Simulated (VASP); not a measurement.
# TePtS in VASP: single point with HSE06

Aim: the single point of TePtS with HSE06.

Everything below comes from runs of VASP 6.6.1. Logs are shortened: lines on timing, memory, paths and dates and some standing lists are left out, and cuts for length are marked.

### 1 The cell of the first run

The cell holds a slab with vacuum, 3 atoms: a = 3.760 Å, b = 3.760 Å, c = 30.106 Å, α = 90.00°, β = 90.00°, γ = 120.00°.

### 2 Single point, HSE06

Input file POSCAR:

```
TePtS
1.0
    3.7596309241      0.0000000000      0.0000000000
   -1.8798154621      3.2559358891      0.0000000000
    0.0000000000      0.0000000000     30.1057745008
Pt S Te
1 1 1
Direct
    0.0000000000      0.0000000000      0.3016491671
    0.3333333333      0.6666666667      0.3408757227
    0.6666666667      0.3333333333      0.2543130242
```

Input file INCAR.step1:

```
SYSTEM = TePtS
PREC     = Accurate       ! precision mode
ENCUT    = 520            ! plane-wave cutoff, eV
EDIFF    = 1E-5           ! SCF threshold, eV
ISMEAR   = -1             ! smearing method
SIGMA    = 0.02           ! smearing width, eV
LREAL    = .FALSE.        ! projectors in reciprocal space
LASPH    = .TRUE.         ! aspherical terms in the spheres
NELM     = 60             ! most SCF steps
ALGO     = Normal         ! electronic algorithm
ISIF     = 2              ! what is computed and relaxed
LWAVE    = .TRUE.         ! write WAVECAR
LCHARG   = .FALSE.        ! write CHGCAR
LDIPOL   = .TRUE.       
IDIPOL   = 3            
DIPOL    = 0.5 0.5 0.299
NBANDS   = 18             ! bands
GGA      = PE             ! functional
```

Input file INCAR.step2:

```
SYSTEM = TePtS
PREC     = Accurate       ! precision mode
ENCUT    = 520            ! plane-wave cutoff, eV
EDIFF    = 1E-6           ! SCF threshold, eV
ISMEAR   = -1             ! smearing method
SIGMA    = 0.02           ! smearing width, eV
LREAL    = .FALSE.        ! projectors in reciprocal space
LASPH    = .TRUE.         ! aspherical terms in the spheres
NELM     = 60             ! most SCF steps
ALGO     = Normal         ! electronic algorithm
ISIF     = 2              ! what is computed and relaxed
LWAVE    = .FALSE.        ! write WAVECAR
LCHARG   = .FALSE.        ! write CHGCAR
LDIPOL   = .TRUE.       
IDIPOL   = 3            
DIPOL    = 0.5 0.5 0.299
GGA      = PE             ! functional
LHFCALC  = .TRUE.         ! exact exchange
HFSCREEN = 0.2079         ! screening, 1/A
PRECFOCK = Normal       
NBANDS   = 18             ! bands
ISTART   = 1
```

Input file KPOINTS:

```
regular mesh
0
G
  6 6 1
  0 0 0
```

Potentials or basis: VASP PAW PBE potentials, release 64 (Pt, S, Te).

The run is started by

```console
> cat potpaw_PBE.64/Pt/POTCAR potpaw_PBE.64/S/POTCAR potpaw_PBE.64/Te/POTCAR > POTCAR
> cp INCAR.step1 INCAR
> mpirun -np 1 vasp_std > vasp.out
> cp INCAR.step2 INCAR
> mpirun -np 1 vasp_std > vasp.out
```

OUTCAR:

```text
SYSTEM = TePtS
   PREC = Accurate
   ENCUT = 520
   EDIFF = 1E-6
   ISMEAR = -1
   LREAL = .FALSE.
   LASPH = .TRUE.
   NELM = 60
   ISIF = 2
   GGA = PE
   LHFCALC = .TRUE.
   HFSCREEN = 0.2079
   PRECFOCK = Normal
   ISTART = 1

 ion  position               nearest neighbor table
   1  0.000  0.000  0.302-   2 2.47   2 2.47   2 2.47   3 2.60   3 2.60   3 2.60
   2  0.333  0.667  0.341-   1 2.47   1 2.47   1 2.47
   3  0.667  0.333  0.254-   1 2.60   1 2.60   1 2.60

  LATTYP: Found a hexagonal cell.
 ALAT       =     3.7596309241
 C/A-ratio  =     8.0076409383

  Lattice vectors:

 A1 = (   3.7596309241,   0.0000000000,   0.0000000000)
 A2 = (  -1.8798154621,   3.2559358891,   0.0000000000)
 A3 = (   0.0000000000,   0.0000000000,  30.1057745008)

Analysis of symmetry for initial positions (statically):
=====================================================================
 Subroutine PRICEL returns:
 Original cell was already a primitive cell.

 Routine SETGRP: Setting up the symmetry group for a
 hexagonal supercell.

 Subroutine GETGRP returns: Found  6 space group operations
 (whereof  6 operations were pure point group operations)
 out of a pool of 24 trial point group operations.

The static configuration has the point symmetry C_3v.

Analysis of symmetry for dynamics (positions and initial velocities):
=====================================================================
 Subroutine PRICEL returns:
 Original cell was already a primitive cell.

 Routine SETGRP: Setting up the symmetry group for a
 hexagonal supercell.

 Subroutine GETGRP returns: Found  6 space group operations
 (whereof  6 operations were pure point group operations)
 out of a pool of 24 trial point group operations.

The dynamic configuration has the point symmetry C_3v.

 Subroutine INISYM returns: Found  6 space group operations
 (whereof  6 operations are pure point group operations),
 and found     1 'primitive' translations

----------------------------------------------------------------------------------------

                                     Primitive cell

  volume of cell :     368.5283

  direct lattice vectors                    reciprocal lattice vectors
     3.759630924  0.000000000  0.000000000     0.265983555  0.153565677  0.000000000
    -1.879815462  3.255935889  0.000000000     0.000000000  0.307131355  0.000000000
     0.000000000  0.000000000 30.105774501     0.000000000  0.000000000  0.033216219

  length of vectors
     3.759630924  3.759630924 30.105774501     0.307131355  0.307131355  0.033216219

  position of ions in fractional coordinates (direct lattice)
     0.000000000  0.000000000  0.301649167
     0.333333333  0.666666667  0.340875723
     0.666666667  0.333333333  0.254313024

  ion indices of the primitive-cell ions
   primitive index   ion index
                 1           1
                 2           2
                 3           3

----------------------------------------------------------------------------------------

 KPOINTS: regular mesh

Automatic generation of k-mesh.
 Grid dimensions read from file:
 generate k-points for:    6    6    1

 Generating k-lattice:

  Cartesian coordinates                     Fractional coordinates (reciprocal lattice)
     0.044330593  0.025594280  0.000000000     0.166666667  0.000000000  0.000000000
     0.000000000  0.051188559  0.000000000     0.000000000  0.166666667  0.000000000
     0.000000000  0.000000000  0.033216219     0.000000000  0.000000000  1.000000000

  Length of vectors
     0.051188559  0.051188559  0.033216219

  Shift w.r.t. Gamma in fractional coordinates (k-lattice)
     0.000000000  0.000000000  0.000000000

 Subroutine IBZKPT returns following result:
 ===========================================

 Found      7 irreducible k-points:

 Following reciprocal coordinates:
            Coordinates               Weight
  0.000000  0.000000  0.000000      1.000000
  0.166667  0.000000  0.000000      6.000000
  0.333333  0.000000  0.000000      6.000000
  0.500000  0.000000  0.000000      3.000000
  0.166667  0.166667  0.000000      6.000000
  0.333333  0.166667  0.000000     12.000000
  0.333333  0.333333  0.000000      2.000000
   k-points           NKPTS =      7   k-points in BZ     NKDIM =     36   number of bands    NBANDS=     18
   number of dos      NEDOS =    301   number of ions     NIONS =      3
   total plane-waves  NPLWV = 175616
   dimension x,y,z NGX =    28 NGY =   28 NGZ =  224
   dimension x,y,z NGXF=    56 NGYF=   56 NGZF=  448
   ions per type =               1   1   1
   NGX,Y,Z   is equivalent  to a cutoff of  12.38, 12.38, 12.37 a.u.
   NGXF,Y,Z  is equivalent  to a cutoff of  24.76, 24.76, 24.74 a.u.
 SYSTEM =  TePtS
   PREC   = accura    normal or accurate (medium, high low for compatibility)
   ISTART =      1    job   : 0-new  1-cont  2-samecut
   ICHARG =      0    charge: 1-file 2-atom 10-const
   ISPIN  =      1    spin polarized calculation?
   LNONCOLLINEAR =      F non collinear calculations
   LSORBIT =      F    spin-orbit coupling
   LASPH  =      T    aspherical Exc in radial PAW
   ENCUT  =  520.0 eV  38.22 Ry    6.18 a.u.   6.99  6.99 55.98*2*pi/ulx,y,z
   NELM   =     60;   NELMIN=  2; NELMDL=  0     # of ELM steps
   EDIFF  = 0.1E-05   stopping-criterion for ELM
   LREAL  =      F    real-space projection
   EDIFFG = 0.1E-04   stopping-criterion for IOM
   NSW    =      0    number of steps for IOM
   IBRION =     -1    ionic relax: 0-MD 1-quasi-New 2-CG
   NFREE  =      0    steps in history (QN), initial steepest desc. (CG)
   ISIF   =      2    stress and relaxation
   ISYM   =      3    0-nonsym 1-usesym 2-fastsym
   POTIM  = 0.5000    time-step for ionic-motion
   TEBEG  =    0.0;   TEEND  =   0.0 temperature during run
   PSTRESS=    0.0 pullay stress
   NELECT =      22.0000    total number of electrons
   NUPDOWN=      -1.0000    fix difference up-down
   EMIN   =  10.00;   EMAX   =-10.00  energy-range for DOS
   EFERMI =   0.00;   METHOD = LEGACY
   ISMEAR =    -1;   SIGMA  =   0.02  broadening in eV -4-tet -1-fermi 0-gaus
   EFERMI_NEDOS =   21; number of points for ismear=-14 and -15
   IALGO  =     38    algorithm
   IMIX   =      1    mixing-type and parameters
     AMIX     =   0.40;   BMIX     =  1.00
     AMIX_MAG =   1.60;   BMIX_MAG =  1.00
  volume/ion in A,a.u.               =     122.84       828.98
  Fermi-wavevector in a.u.,A,eV,Ry     =   0.639821  1.209087  5.569837  0.409371
  Thomas-Fermi vector in A             =   1.705624
   LORBIT       =      0    0 simple, 1 ext, 2 COOP (PROOUT), +10 PAW based schemes
   GGA     = PE    functional components
   LHFCALC =     T    Hartree Fock is set to
   PRECFOCK=normal    Normal, Fast or Accurate (Low or Medium for compatibility)
   ENCUT4O =  -1.0   cutoff for four orbital integrals eV
   NKREDX  =     1    reduce k-point grid by
   NKREDY  =     1    reduce k-point grid by
   NKREDZ  =     1    reduce k-point grid by
   AEXX    =    0.2500 exact exchange contribution
   HFSCREEN=    0.2079 screening length (either q_TF or 0.3 A-1)
   HFSCREENC=   0.2079 screening length for correlation (either q_TF or 0.3 A-1)
   ENCUTFOCK=  -1.0 apply spherical cutoff to Coloumb kernel
   IVDW    =     0    specifies the selected vdW correction
   LEPSILON=     F    determine dielectric tensor
   LRPA    =     F    only Hartree local field effects (RPA)
 non-spin polarized calculation
  energy-cutoff  :      520.00
  volume of cell :      368.53
 maximum number of plane-waves:      9951
 NGX is ok and might be reduce to    28
  NGX = 24; NGY = 24; NGZ =168

 number of electron      21.9999998 magnetization

 dipolmoment           0.000000      0.000000      0.100952 electrons x Angstroem

 Free energy of the ion-electron system (eV)
  ---------------------------------------------------
  ext. energy  EPLUGINS =         0.00000000
  ---------------------------------------------------
  free energy    TOTEN  =       -17.21132592 eV

  energy without entropy =      -17.21132592  energy(sigma->0) =      -17.21132592

 E-fermi :  -3.3316     XC(G=0):  -1.9525

 val. band max:       -3.8050087078   @ k =   0.0000   0.0000   0.0000
 cond. band min:      -2.3080630821   @ k =   0.3333   0.3333   0.0000
 fundamental gap:      1.4969456257
 Fermi energy:        -3.3316277669

 k-point     1 :       0.0000    0.0000    0.0000
  band No.  band energies     occupation
      1     -18.7293      2.00000
      2     -16.3047      2.00000
      3      -9.7713      2.00000
      4      -9.7713      2.00000
      5      -9.7703      2.00000
      6      -7.7272      2.00000
[... 10 lines left out ...]
     17       2.4627      0.00000
     18       2.6567      0.00000

 k-point     2 :       0.1667    0.0000    0.0000
  band No.  band energies     occupation
      1     -18.4009      2.00000
      2     -16.2987      2.00000
      3      -9.8963      2.00000
      4      -9.5630      2.00000
      5      -9.3905      2.00000
      6      -8.0402      2.00000
[... 10 lines left out ...]
     17       2.8530      0.00000
     18       3.1352      0.00000

 k-point     3 :       0.3333    0.0000    0.0000
  band No.  band energies     occupation
      1     -17.6634      2.00000
      2     -16.2022      2.00000
      3     -10.0861      2.00000
      4      -9.2397      2.00000
      5      -9.1689      2.00000
      6      -8.4651      2.00000
[... 10 lines left out ...]
     17       3.4275      0.00000
     18       3.8619      0.00000

 k-point     4 :       0.5000    0.0000    0.0000
  band No.  band energies     occupation
      1     -17.2992      2.00000
      2     -15.9868      2.00000
      3     -10.9111      2.00000
      4      -9.2064      2.00000
      5      -8.7701      2.00000
      6      -8.0189      2.00000
[... 10 lines left out ...]
     17       4.3151      0.00000
     18       4.9007      0.00000

 k-point     5 :       0.1667    0.1667    0.0000
  band No.  band energies     occupation
      1     -17.8586      2.00000
      2     -16.2474      2.00000
      3      -9.7763      2.00000
      4      -9.4144      2.00000
      5      -9.0854      2.00000
      6      -8.4673      2.00000
[... 10 lines left out ...]
     17       3.4526      0.00000
     18       3.6407      0.00000

 k-point     6 :       0.3333    0.1667    0.0000
  band No.  band energies     occupation
      1     -17.3158      2.00000
      2     -15.9922      2.00000
      3     -10.3945      2.00000
      4      -9.4292      2.00000
      5      -8.8003      2.00000
      6      -8.3677      2.00000
[... 10 lines left out ...]
     17       4.4482      0.00000
     18       4.6621      0.00000

 k-point     7 :       0.3333    0.3333    0.0000
  band No.  band energies     occupation
      1     -17.1877      2.00000
      2     -15.7896      2.00000
      3      -9.9394      2.00000
      4      -9.8658      2.00000
      5      -9.3172      2.00000
      6      -7.9888      2.00000
[... 10 lines left out ...]
     17       5.2410      0.00000
     18       5.9179      0.00000

------------------------ aborting loop because EDIFF is reached ----------------------------------------

 vacuum level on the upper side and lower side of the slab       (xc-potential included)         0.678        -0.823

  FORCE on cell =-STRESS in cart. coord.  units (eV):
  Direction    XX          YY          ZZ          XY          YZ          ZX
  --------------------------------------------------------------------------------------
  -------------------------------------------------------------------------------------
  Total       -0.2064621     -0.2064621     -0.1306230      0.0000000     -0.0000000      0.0000000
  in kB       -0.8975941     -0.8975941     -0.5678835      0.0000000     -0.0000000      0.0000000
  external PRESSURE =      -0.7876906 kB  Pullay stress =       0.0000000 kB

 VOLUME and BASIS-vectors are now :
 -----------------------------------------------------------------------------
  energy-cutoff  :      520.00
  volume of cell :      368.53
      direct lattice vectors                 reciprocal lattice vectors
     3.759630924  0.000000000  0.000000000     0.265983555  0.153565677  0.000000000
    -1.879815462  3.255935889  0.000000000     0.000000000  0.307131355  0.000000000
     0.000000000  0.000000000 30.105774501     0.000000000  0.000000000  0.033216219

 POSITION                                       TOTAL-FORCE (eV/Angst)
 -----------------------------------------------------------------------------------
      0.00000      0.00000      9.08138         0.000000      0.000000     -0.000045
     -0.00000      2.17062     10.26233         0.000000     -0.000000     -0.046175
      1.87982      1.08531      7.65629        -0.000000     -0.000000      0.046220
 -----------------------------------------------------------------------------------
    total drift:                               -0.000000      0.000000     -0.000300

  FREE ENERGIE OF THE ION-ELECTRON SYSTEM (eV)
  ---------------------------------------------------
  free  energy   TOTEN  =       -17.2113259155 eV

  energy  without entropy=      -17.2113259155  energy(sigma->0) =      -17.21132592

 vacuum level on the upper side and lower side of the slab         2.898         1.366
```

It took 50 min on 1 thread of Intel Xeon 8259CL, shared host; peak memory 0.66 GiB.

What came out:

```
Free energy            : -17.2113 eV
Largest force          : 0.046 eV/Å
Band gap on the k mesh : 1.50 eV (least direct gap 2.17 eV)
```

Forces in eV/Å, atoms in the order of the input:
```
Pt   0.000  0.000  0.000
S    0.000  0.000 -0.046
Te   0.000  0.000  0.046
```

Levels at points of the mesh, in eV from the valence-band top:
```tsv
k point	band 9	band 10	band 11	band 12	band 13	band 14
(0.00, 0.00, 0.00)	-0.52	0.00	0.00	3.69	3.69	4.52
(0.50, 0.00, 0.00)	-2.73	-2.17	-1.57	2.88	3.28	4.87
```

Caveat: the PAW data sets were made with another functional, which shifts forces and pressure a little; spin-orbit coupling is left out, which moves the levels of the heavy elements.
